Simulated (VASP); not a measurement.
# ScF6 (P-31m) in VASP: notebook

ScF6 is run at these levels: PBE; tasks: single point.

All numbers are computed with VASP 6.6.1; they aren't measurements. Logs are shortened: lines on timing, memory, paths and dates and some standing lists are left out, and cuts for length are marked.

**1. The cell of the first run**

The structure is trigonal, space group P-31m (No. 162). The conventional cell has a = 5.006 Å, b = 5.006 Å, c = 4.625 Å, α = 90.00°, β = 90.00°, γ = 120.00°. Within 2.7 Å of Sc (site symmetry -3m) lie 6 F at 2.03 Å. F (site symmetry m) has 1 Sc at 2.03 Å within 2.7 Å.

The cell was generated, and may not be a known phase.

**2. Single point, PBE**

File INCAR:

```
ALGO = Normal ; EDIFF = 1E-6
ENCUT = 600 ; GGA = PE
GGA_COMPAT = F ; ISIF = 2
ISMEAR = 0 ; LASPH = T
LCHARG = F ; LREAL = F
LWAVE = F ; NBANDS = 36
NELM = 120 ; PREC = Accurate
SIGMA = 0.2
```

File KPOINTS:

```
k-points
0
Gamma
  4 4 4
```

File POSCAR:

```
ScF6
1.0
    5.0058873853     -0.0000000029      0.0000000000
   -2.5029436901      4.3352256456      0.0000000000
    0.0000000000      0.0000000000      4.6253225300
Sc F
1 6
Direct
    0.0000000000      0.0000000000      0.0000000000
    0.3330000000      0.0000000000      0.2500000000
    0.0000000000      0.3330000000      0.2500000000
    0.6670000000      0.6670000000      0.2500000000
    0.0000000000      0.6670000000      0.7500000000
    0.6670000000      0.0000000000      0.7500000000
    0.3330000000      0.3330000000      0.7500000000
```

Potentials or basis: VASP PAW PBE potentials, release 64 (Sc_sv, F).

The run is started by

```sh
cat potpaw_PBE.64/Sc_sv/POTCAR potpaw_PBE.64/F/POTCAR > POTCAR
mpirun -np 1 vasp_std > vasp.out
```

OUTCAR:

```text
EDIFF = 1E-6
   ENCUT = 600
   GGA = PE
   ISIF = 2
   ISMEAR = 0
   LASPH = T
   LREAL = F
   NELM = 120
   PREC = Accurate

 ion  position               nearest neighbor table
   1  0.000  0.000  0.000-   3 2.03   5 2.03   2 2.03   6 2.03   4 2.03   7 2.03
   2  0.333  0.000  0.250-   1 2.03
   3  0.000  0.333  0.250-   1 2.03
   4  0.667  0.667  0.250-   1 2.03
   5  0.000  0.667  0.750-   1 2.03
   6  0.667  0.000  0.750-   1 2.03
   7  0.333  0.333  0.750-   1 2.03

  LATTYP: Found a hexagonal cell.
 ALAT       =     5.0058873853
 C/A-ratio  =     0.9239765448

  Lattice vectors:

 A1 = (   5.0058873853,  -0.0000000029,   0.0000000000)
 A2 = (  -2.5029436901,   4.3352256456,   0.0000000000)
 A3 = (   0.0000000000,   0.0000000000,   4.6253225300)

Analysis of symmetry for initial positions (statically):
=====================================================================
 Subroutine PRICEL returns:
 Original cell was already a primitive cell.

 Routine SETGRP: Setting up the symmetry group for a
 hexagonal supercell.

 Subroutine GETGRP returns: Found 12 space group operations
 (whereof 12 operations were pure point group operations)
 out of a pool of 24 trial point group operations.

The static configuration has the point symmetry D_3d.

Analysis of symmetry for dynamics (positions and initial velocities):
=====================================================================
 Subroutine PRICEL returns:
 Original cell was already a primitive cell.

 Routine SETGRP: Setting up the symmetry group for a
 hexagonal supercell.

 Subroutine GETGRP returns: Found 12 space group operations
 (whereof 12 operations were pure point group operations)
 out of a pool of 24 trial point group operations.

The dynamic configuration has the point symmetry D_3d.

 Subroutine INISYM returns: Found 12 space group operations
 (whereof 12 operations are pure point group operations),
 and found     1 'primitive' translations

----------------------------------------------------------------------------------------

                                     Primitive cell

[... 86 lines left out ...]
   ENCUT  =  600.0 eV  44.10 Ry    6.64 a.u.  10.00 10.00  9.24*2*pi/ulx,y,z
   NELM   =    120;   NELMIN=  2; NELMDL= -5     # of ELM steps
   EDIFF  = 0.1E-05   stopping-criterion for ELM
   LREAL  =      F    real-space projection
   EDIFFG = 0.1E-04   stopping-criterion for IOM
   NSW    =      0    number of steps for IOM
   IBRION =     -1    ionic relax: 0-MD 1-quasi-New 2-CG
   NFREE  =      0    steps in history (QN), initial steepest desc. (CG)
   ISIF   =      2    stress and relaxation
   ISYM   =      2    0-nonsym 1-usesym 2-fastsym
   POTIM  = 0.5000    time-step for ionic-motion
   TEBEG  =    0.0;   TEEND  =   0.0 temperature during run
   PSTRESS=    0.0 pullay stress
   NELECT =      53.0000    total number of electrons
   NUPDOWN=      -1.0000    fix difference up-down
   EMIN   =  10.00;   EMAX   =-10.00  energy-range for DOS
   EFERMI =   0.00;   METHOD = LEGACY
   ISMEAR =     0;   SIGMA  =   0.20  broadening in eV -4-tet -1-fermi 0-gaus
   EFERMI_NEDOS =   21; number of points for ismear=-14 and -15
   IALGO  =     38    algorithm
   IMIX   =      4    mixing-type and parameters
     AMIX     =   0.40;   BMIX     =  1.00
     AMIX_MAG =   1.60;   BMIX_MAG =  1.00
  volume/ion in A,a.u.               =      14.34        96.77
  Fermi-wavevector in a.u.,A,eV,Ry     =   1.323189  2.500464 23.821473  1.750829
  Thomas-Fermi vector in A             =   2.452815
   LORBIT       =      0    0 simple, 1 ext, 2 COOP (PROOUT), +10 PAW based schemes
   GGA     = PE    functional components
   LHFCALC =     F    Hartree Fock is set to
   AEXX    =    0.0000 exact exchange contribution
   IVDW    =     0    specifies the selected vdW correction
   LEPSILON=     F    determine dielectric tensor
   LRPA    =     F    only Hartree local field effects (RPA)
 non-spin polarized calculation
 Gauss-broadening in eV      SIGMA  =   0.20
  energy-cutoff  :      600.00
  volume of cell :      100.38
 maximum number of plane-waves:      3374
   NGX = 19   NGY = 19   NGZ = 19

 number of electron      53.0000006 magnetization

 Free energy of the ion-electron system (eV)
  ---------------------------------------------------
  ext. energy  EPLUGINS =         0.00000000
  ---------------------------------------------------
  free energy    TOTEN  =       -29.07838973 eV

  energy without entropy =      -28.67908148  energy(sigma->0) =      -28.87873560

 E-fermi :  -4.4336     XC(G=0):  -8.7963

 val. band max:       -4.4358873824   @ k =   0.2500   0.0000   0.2500
 cond. band min:      -4.4273035470   @ k =   0.2500   0.2500   0.0000
 fundamental gap:      0.0085838354
 Fermi energy:        -4.4336412368

 k-point     1 :       0.0000    0.0000    0.0000
  band No.  band energies     occupation
      1     -50.2096      2.00000
      2     -29.0920      2.00000
      3     -29.0903      2.00000
      4     -29.0903      2.00000
      5     -24.3530      2.00000
      6     -23.9055      2.00000
[... 496 lines left out ...]
     35       9.0315      0.00000
     36      10.4317      0.00000

------------------------ aborting loop because EDIFF is reached ----------------------------------------

  FORCE on cell =-STRESS in cart. coord.  units (eV):
  Direction    XX          YY          ZZ          XY          YZ          ZX
  --------------------------------------------------------------------------------------
  -------------------------------------------------------------------------------------
  Total        0.2338138      0.2338138      0.1301048      0.0000000     -0.0000000     -0.0000000
  in kB        3.7320376      3.7320376      2.0766779      0.0000000     -0.0000000     -0.0000000
  external PRESSURE =       3.1802510 kB  Pullay stress =       0.0000000 kB

 VOLUME and BASIS-vectors are now :
 -----------------------------------------------------------------------------
  energy-cutoff  :      600.00
  volume of cell :      100.38
      direct lattice vectors                 reciprocal lattice vectors
     5.005887385 -0.000000003  0.000000000     0.199764782  0.115334250  0.000000000
    -2.502943690  4.335225646  0.000000000     0.000000000  0.230668501  0.000000000
     0.000000000  0.000000000  4.625322530     0.000000000  0.000000000  0.216201139

 POSITION                                       TOTAL-FORCE (eV/Angst)
 -----------------------------------------------------------------------------------
      0.00000      0.00000      0.00000        -0.000000      0.000000      0.000000
      1.66696     -0.00000      1.15633         0.113781     -0.000000      0.069577
     -0.83348      1.44363      1.15633        -0.056890      0.098537      0.069577
      1.66946      2.89160      1.15633        -0.056890     -0.098537      0.069577
     -1.66946      2.89160      3.46899         0.056890     -0.098537     -0.069577
      3.33893     -0.00000      3.46899        -0.113781      0.000000     -0.069577
      0.83348      1.44363      3.46899         0.056890      0.098537     -0.069577
 -----------------------------------------------------------------------------------
    total drift:                                0.000000     -0.000000     -0.000000

  FREE ENERGIE OF THE ION-ELECTRON SYSTEM (eV)
  ---------------------------------------------------
  free  energy   TOTEN  =       -29.0783897256 eV

  energy  without entropy=      -28.6790814834  energy(sigma->0) =      -28.87873560
```

stdout:

```text
POSCAR found type information on POSCAR ScF
 POSCAR found :  2 types and       7 ions
 scaLAPACK will be used
 LDA part: xc-table for (Slater+PW92), standard interpolation
 POSCAR, INCAR and KPOINTS ok, starting setup
 FFT: planning ... GRIDC
 FFT: planning ... GRID_SOFT
 FFT: planning ... GRID
 WAVECAR not read
 entering main loop
```

Run time: 74 s. Hardware: 1 thread of Intel Xeon 8481C, shared host; peak memory 0.25 GiB.

Results:

```
Free energy            : -29.0784 eV
Pressure               : 0.3 GPa
Largest force          : 0.133 eV/Å
Band gap on the k mesh : zero (an odd number of electrons rules out a gap without spin polarisation)
```

Forces on the atoms (eV/Å):
```
Sc   0.000  0.000  0.000
F    0.114  0.000  0.070
F   -0.057  0.099  0.070
F   -0.057 -0.099  0.070
F    0.057 -0.099 -0.070
F   -0.114  0.000 -0.070
F    0.057  0.099 -0.070
```

Levels at points of the mesh, in eV from the Fermi level:
```tsv
k point	band 24	band 25	band 26	band 27	band 28	band 29	band 30	band 31
(0.00, 0.00, 0.00)	-0.17	-0.17	0.10	0.10	0.14	7.22	7.32	7.32
(0.50, 0.00, 0.00)	-0.25	-0.12	-0.07	-0.02	0.05	7.13	7.24	7.28
(0.00, 0.00, 0.50)	-0.06	0.00	0.00	0.02	0.02	7.31	7.31	7.31
(0.50, 0.00, 0.50)	-0.24	-0.19	-0.18	-0.12	-0.10	7.22	7.23	7.31
```

Caveat: the k points lie up to 0.36 Å⁻¹ apart, too coarse for converged energies and pressures of a metal; an odd number of electrons without spin polarisation forces a metal; a magnetic or distorted state may lie lower.

**3. Single point, PBE**

This run uses another cell than the first one, of 13.60 Å³/atom.

File INCAR:

```
ALGO     = Normal         # electronic algorithm
EDIFF    = 1E-6           # SCF threshold, eV
ENCUT    = 600            # plane-wave cutoff, eV
GGA      = PE             # functional
GGA_COMPAT= F            
ISIF     = 2              # what is computed and relaxed
ISMEAR   = 0              # smearing method
LASPH    = T              # aspherical terms in the spheres
LCHARG   = T              # write CHGCAR
LELF     = T              # ELF
LREAL    = F              # projectors in reciprocal space
LVHAR    = T            
LWAVE    = F              # write WAVECAR
NBANDS   = 36             # bands
NELM     = 120            # most SCF steps
PREC     = Accurate       # precision mode
SIGMA    = 0.2            # smearing width, eV
```

KPOINTS is that of step 2.

File POSCAR:

```
ScF6
1.0
    4.9288316627      0.0000000000      0.0000000000
   -2.4644158314      4.2684934309      0.0000000000
    0.0000000000      0.0000000000      4.5243283170
Sc F
1 6
Direct
    0.0000000000      0.0000000000      0.5000000000
    0.3390595955      0.3390595955      0.2446584687
    0.0000000000      0.6609404045      0.2446584687
    0.6609404045      0.0000000000      0.2446584687
    0.0000000000      0.3390595955      0.7553415313
    0.3390595955      0.0000000000      0.7553415313
    0.6609404045      0.6609404045      0.7553415313
```

Potentials or basis: VASP PAW PBE potentials, release 64 (Sc_sv, F).

The run is started by

```sh
cat potpaw_PBE.64/Sc_sv/POTCAR potpaw_PBE.64/F/POTCAR > POTCAR
mpirun -np 1 vasp_std > vasp.out
```

Run time: 65 s. Hardware: 1 thread of Intel Xeon (Emerald Rapids), shared host; peak memory 0.24 GiB.

The run converged. Its results:

* Free energy: -29.0755 eV
* Pressure: 0.7 GPa
* Largest force: 0.087 eV/Å
* Band gap on the k mesh: zero (an odd number of electrons rules out a gap without spin polarisation)

Forces on the atoms (eV/Å):
```
Sc   0.000  0.000  0.000
F    0.038  0.065 -0.042
F    0.038 -0.065 -0.042
F   -0.076  0.000 -0.042
F   -0.038  0.065  0.042
F    0.076  0.000  0.042
F   -0.038 -0.065  0.042
```

Levels at points of the mesh, in eV from the Fermi level:
| k point | band 24 | band 25 | band 26 | band 27 | band 28 | band 29 | band 30 | band 31 |
| --- | --- | --- | --- | --- | --- | --- | --- | --- |
| (0.00, 0.00, 0.00) | -0.20 | -0.20 | 0.12 | 0.12 | 0.19 | 7.12 | 7.24 | 7.24 |
| (0.50, 0.00, 0.00) | -0.26 | -0.12 | -0.06 | 0.00 | 0.04 | 7.02 | 7.14 | 7.19 |
| (0.00, 0.00, 0.50) | -0.05 | -0.01 | -0.01 | 0.04 | 0.04 | 7.23 | 7.23 | 7.23 |
| (0.50, 0.00, 0.50) | -0.25 | -0.22 | -0.20 | -0.13 | -0.10 | 7.12 | 7.14 | 7.24 |

Caveat: the k points lie up to 0.37 Å⁻¹ apart, too coarse for converged energies and pressures of a metal; an odd number of electrons without spin polarisation forces a metal; a magnetic or distorted state may lie lower.
